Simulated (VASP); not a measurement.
# CuSi16 (a cell with a defect) in VASP: a series of runs, part 2 of 2

VASP 6.6.1. Earlier steps stand in the parts before.

## Step 3: Single point, PBEsol, collinear spin, zero start

Contents of INCAR:

```
SYSTEM = CuSi16
PREC = Accurate ; ENCUT = 520
EDIFF = 1E-6 ; ISMEAR = -1
SIGMA = 0.02 ; LREAL = Auto
LASPH = .TRUE. ; NELM = 150
ALGO = Normal ; ISIF = 2
LWAVE = .FALSE. ; LCHARG = .TRUE.
ISPIN = 2 ; MAGMOM = 0 0 0 0 0 0 0 0 0 0 0 0 0 0 0 0 0
LORBIT = 11 ; LMAXMIX = 4
GGA = PS ; LELF = .TRUE.
LVHAR = .TRUE. ; NBANDS = 56
```

Contents of KPOINTS:

```
regular mesh
0
G
  2 2 2
  0 0 0
```

Contents of POSCAR:

```
CuSi16
1.0
    0.0000000000      5.4300000000      5.4300000000
    5.4300000000      0.0000000000      5.4300000000
    5.4300000000      5.4300000000      0.0000000000
Si Cu
16 1
Direct
   -0.0128915285      0.0356488029     -0.0123047882
    0.1267135359      0.1307490792      0.1272553407
    0.0046705341     -0.0071000000      0.5004552486
    0.1266303867      0.1312005525      0.6133605893
    0.0065182320      0.5035771639      0.0072092081
    0.1112844383      0.6619046961      0.1120906998
    0.0064349908      0.5040165746      0.4801476980
    0.1354616943      0.6201600368      0.6210360958
    0.4999287293     -0.0069740331      0.0050860037
    0.6127527624      0.1313398711      0.1271291897
    0.4998174954     -0.0066252302      0.5003186004
    0.6318560773      0.1021242173      0.6322814917
    0.4793957643      0.5041732965      0.0070896869
    0.6203366483      0.6202677716      0.1360565378
    0.5076678637      0.4737500000      0.5082798343
    0.6202837937      0.6206121547      0.6210123389
    0.8318022099      0.5009882136      0.8324300184
```

Potentials or basis: VASP PAW PBE potentials, release 64 (Si, Cu).

Command:

```bash
cat potpaw_PBE.64/Si/POTCAR potpaw_PBE.64/Cu/POTCAR > POTCAR
mpirun -np 1 vasp_std > vasp.out
```

OUTCAR:

```text
SYSTEM = CuSi16
   PREC = Accurate
   ENCUT = 520
   EDIFF = 1E-6
   ISMEAR = -1
   LREAL = Auto
   LASPH = .TRUE.
   NELM = 150
   ISIF = 2
   ISPIN = 2
   LORBIT = 11
   GGA = PS

 ion  position               nearest neighbor table
   1  0.987  0.036  0.988-   6 2.34   2 2.35   4 2.36  10 2.36  17 2.92
   2  0.127  0.131  0.127-   5 2.34   3 2.34   9 2.34   1 2.35
   3  0.005  0.993  0.500-   8 2.34  12 2.34   4 2.34   2 2.34
   4  0.127  0.131  0.613-   7 2.34   3 2.34  11 2.34   1 2.36
   5  0.007  0.504  0.007-   6 2.32  17 2.34   2 2.34   8 2.42  14 2.42
   6  0.111  0.662  0.112-   5 2.32   7 2.32  13 2.32   1 2.34
   7  0.006  0.504  0.480-   6 2.32  17 2.34   4 2.34   8 2.42  16 2.42
   8  0.135  0.620  0.621-   3 2.34  15 2.34  17 2.40   7 2.42   5 2.42
   9  0.500  0.993  0.005-  14 2.34  12 2.34  10 2.34   2 2.34
  10  0.613  0.131  0.127-  13 2.34  11 2.34   9 2.34   1 2.36
  11  0.500  0.993  0.500-  16 2.34  12 2.34   4 2.34  10 2.34
  12  0.632  0.102  0.632-  15 2.33  11 2.34   9 2.34   3 2.34
  13  0.479  0.504  0.007-   6 2.32  17 2.34  10 2.34  14 2.42  16 2.42
  14  0.620  0.620  0.136-   9 2.34  15 2.34  17 2.40  13 2.42   5 2.42
  15  0.508  0.474  0.508-  12 2.33   8 2.34  14 2.34  16 2.34
  16  0.620  0.621  0.621-  11 2.34  15 2.34  17 2.40  13 2.42   7 2.42
  17  0.832  0.501  0.832-   5 2.34   7 2.34  13 2.34  16 2.40   8 2.40  14 2.40   1 2.92

  LATTYP: Found a face centered cubic cell.
 ALAT       =    10.8600000000

  Lattice vectors:

 A1 = (   0.0000000000,   5.4300000000,   5.4300000000)
 A2 = (   5.4300000000,   0.0000000000,   5.4300000000)
 A3 = (   5.4300000000,   5.4300000000,   0.0000000000)

Analysis of symmetry for initial positions (statically):
=====================================================================
 Subroutine PRICEL returns:
 Original cell was already a primitive cell.

 Routine SETGRP: Setting up the symmetry group for a
 face centered cubic supercell.

 Subroutine GETGRP returns: Found  1 space group operations
 (whereof  1 operations were pure point group operations)
 out of a pool of 48 trial point group operations.

The static configuration has the point symmetry C_1 .

Analysis of symmetry for dynamics (positions and initial velocities):
=====================================================================
 Subroutine PRICEL returns:
 Original cell was already a primitive cell.

 Routine SETGRP: Setting up the symmetry group for a
 face centered cubic supercell.

 Subroutine GETGRP returns: Found  1 space group operations
 (whereof  1 operations were pure point group operations)
 out of a pool of 48 trial point group operations.

The dynamic configuration has the point symmetry C_1 .

Analysis of structural, dynamic, and magnetic symmetry:
=====================================================================
 Subroutine PRICEL returns:
 Original cell was already a primitive cell.

 Routine SETGRP: Setting up the symmetry group for a
 face centered cubic supercell.

 Subroutine GETGRP returns: Found  1 space group operations
 (whereof  1 operations were pure point group operations)
 out of a pool of 48 trial point group operations.

The overall configuration has the point symmetry C_1 .

 Subroutine INISYM returns: Found  1 space group operations
 (whereof  1 operations are pure point group operations),
 and found     1 'primitive' translations

[... 121 lines left out ...]
   EFERMI =   0.00;   METHOD = LEGACY
   ISMEAR =    -1;   SIGMA  =   0.02  broadening in eV -4-tet -1-fermi 0-gaus
   EFERMI_NEDOS =   21; number of points for ismear=-14 and -15
   IALGO  =     38    algorithm
   IMIX   =      4    mixing-type and parameters
     AMIX     =   0.40;   BMIX     =  1.00
     AMIX_MAG =   1.60;   BMIX_MAG =  1.00
  volume/ion in A,a.u.               =      18.84       127.11
  Fermi-wavevector in a.u.,A,eV,Ry     =   1.009142  1.907001 13.855720  1.018367
  Thomas-Fermi vector in A             =   2.142052
   LORBIT       =     11    0 simple, 1 ext, 2 COOP (PROOUT), +10 PAW based schemes
   GGA     = PS    functional components
   LHFCALC =     F    Hartree Fock is set to
   AEXX    =    0.0000 exact exchange contribution
   IVDW    =     0    specifies the selected vdW correction
   LEPSILON=     F    determine dielectric tensor
   LRPA    =     F    only Hartree local field effects (RPA)
 spin polarized calculation
  energy-cutoff  :      520.00
  volume of cell :      320.21
 maximum number of plane-waves:      8646
 NGX is ok and might be reduce to    60

 number of electron      75.0000000 magnetization      -0.0000724

 number of electron      75.0000000 magnetization       0.0000222

 Free energy of the ion-electron system (eV)
  ---------------------------------------------------
  ext. energy  EPLUGINS =         0.00000000
  ---------------------------------------------------
  free energy    TOTEN  =       -93.47866293 eV

  energy without entropy =      -93.46577200  energy(sigma->0) =      -93.47221746

 E-fermi :   6.7765     XC(G=0):  -9.8203

 val. band max:        6.7683797128   @ k =   0.0000   0.5000   0.0000
 cond. band min:       6.8368298114   @ k =   0.5000   0.0000   0.0000
 fundamental gap:      0.0684500986
 Fermi energy:         6.7764648268

 spin component 1

 k-point     1 :       0.0000    0.0000    0.0000
  band No.  band energies     occupation
      1      -6.0114      1.00000
      2      -3.6566      1.00000
      3      -3.5935      1.00000
      4      -3.5927      1.00000
      5      -3.5328      1.00000
      6      -2.0743      1.00000
[... 405 lines left out ...]
     48      10.2798      0.00000
     49      10.2938      0.00000
 Fermi energy:         6.7764648268

 spin component 2

 k-point     1 :       0.0000    0.0000    0.0000
  band No.  band energies     occupation
      1      -6.0114      1.00000
      2      -3.6566      1.00000
      3      -3.5935      1.00000
      4      -3.5927      1.00000
      5      -3.5328      1.00000
      6      -2.0743      1.00000
[... 405 lines left out ...]
     48      10.2798      0.00000
     49      10.2938      0.00000
 [bands above 49 left out]

------------------------ aborting loop because EDIFF is reached ----------------------------------------

  FORCE on cell =-STRESS in cart. coord.  units (eV):
  Direction    XX          YY          ZZ          XY          YZ          ZX
  --------------------------------------------------------------------------------------
  -------------------------------------------------------------------------------------
  Total        4.4868524      4.4705019      4.4938691     -0.0972325     -0.0998137      0.1110401
  in kB       22.4503379     22.3685266     22.4854463     -0.4865109     -0.4994261      0.5555982
  external PRESSURE =      22.4347702 kB  Pullay stress =       0.0000000 kB

 VOLUME and BASIS-vectors are now :
 -----------------------------------------------------------------------------
  energy-cutoff  :      520.00
  volume of cell :      320.21
      direct lattice vectors                 reciprocal lattice vectors
     0.000000000  5.430000000  5.430000000    -0.092081031  0.092081031  0.092081031
     5.430000000  0.000000000  5.430000000     0.092081031 -0.092081031  0.092081031
     5.430000000  5.430000000  0.000000000     0.092081031  0.092081031 -0.092081031

 POSITION                                       TOTAL-FORCE (eV/Angst)
 -----------------------------------------------------------------------------------
      5.55676     10.72318      5.55357        -0.010302      0.009343     -0.010643
      1.40096      1.37905      1.39802         0.000281      0.001809      0.000431
      8.10892      2.74283      5.41681         0.000568     -0.002858     -0.006437
      4.04297      4.01815      1.40002        -0.000508      0.000577     -0.003992
      2.77357      0.07454      2.76982         0.006880      0.009563      0.007199
      4.20279      1.21293      4.19842         0.013486     -0.010397      0.015830
[... 9 lines left out ...]
      6.74202      6.74024      6.73806        -0.002936     -0.016733     -0.001516
      7.24046      9.03678      7.23705         0.006601     -0.006940      0.003978
 -----------------------------------------------------------------------------------
    total drift:                               -0.003125      0.004371      0.000134

  FREE ENERGIE OF THE ION-ELECTRON SYSTEM (eV)
  ---------------------------------------------------
  free  energy   TOTEN  =       -93.4786629255 eV

  energy  without entropy=      -93.4657719978  energy(sigma->0) =      -93.47221746

 total charge

# of ion       s       p       d       tot
------------------------------------------
    1        0.741   0.950   0.000   1.691
    2        0.745   0.949   0.000   1.693
    3        0.741   0.956   0.000   1.697
    4        0.745   0.949   0.000   1.693
    5        0.737   0.952   0.000   1.689
    6        0.758   0.937   0.000   1.695
[... 9 lines left out ...]
   16        0.736   0.946   0.000   1.683
   17        0.500   0.467   9.211  10.179
--------------------------------------------------
tot         12.366  15.665   9.211  37.242

 magnetization (x)

# of ion       s       p       d       tot
------------------------------------------
    1        0.000   0.000   0.000   0.000
    2        0.000  -0.000   0.000  -0.000
    3        0.000   0.000   0.000   0.000
    4        0.000   0.000   0.000   0.000
    5       -0.000  -0.000   0.000  -0.000
    6        0.000   0.000   0.000   0.000
[... 9 lines left out ...]
   16        0.000  -0.000   0.000  -0.000
   17        0.000   0.000  -0.000   0.000
--------------------------------------------------
tot          0.000   0.000  -0.000   0.000
```

It took 6.7 min on 1 thread of AMD EPYC 9R45 (Zen 5), shared host; peak memory 0.69 GiB.

What came out:

| Property | Result |
| --- | --- |
| Free energy | -93.4787 eV |
| Pressure | 2.2 GPa |
| Largest force | 0.026 eV/Å |
| Net moment | 0.00 μB per cell |
| Valence electrons inside the program's atomic spheres | Si 1.69, 1.70, 1.68 (each value once); Cu 10.18 |

Forces on the atoms (eV/Å):
```
Si  -0.010  0.009 -0.011
Si   0.000  0.002  0.000
Si   0.001 -0.003 -0.006
Si  -0.001  0.001 -0.004
Si   0.007  0.010  0.007
Si   0.013 -0.010  0.016
Si  -0.012 -0.005  0.007
Si   0.000  0.003  0.016
Si  -0.005 -0.002  0.000
Si  -0.003  0.001 -0.001
Si  -0.001  0.003 -0.002
Si   0.001  0.001 -0.001
Si   0.006 -0.005 -0.013
Si   0.016  0.003  0.003
Si  -0.015  0.017 -0.013
Si  -0.003 -0.017 -0.002
Cu   0.007 -0.007  0.004
```

Caveat: the k points lie up to 0.50 Å⁻¹ apart; no moment was typed at the start, so none could form; the PAW data sets were made with another functional, which shifts forces and pressure a little.
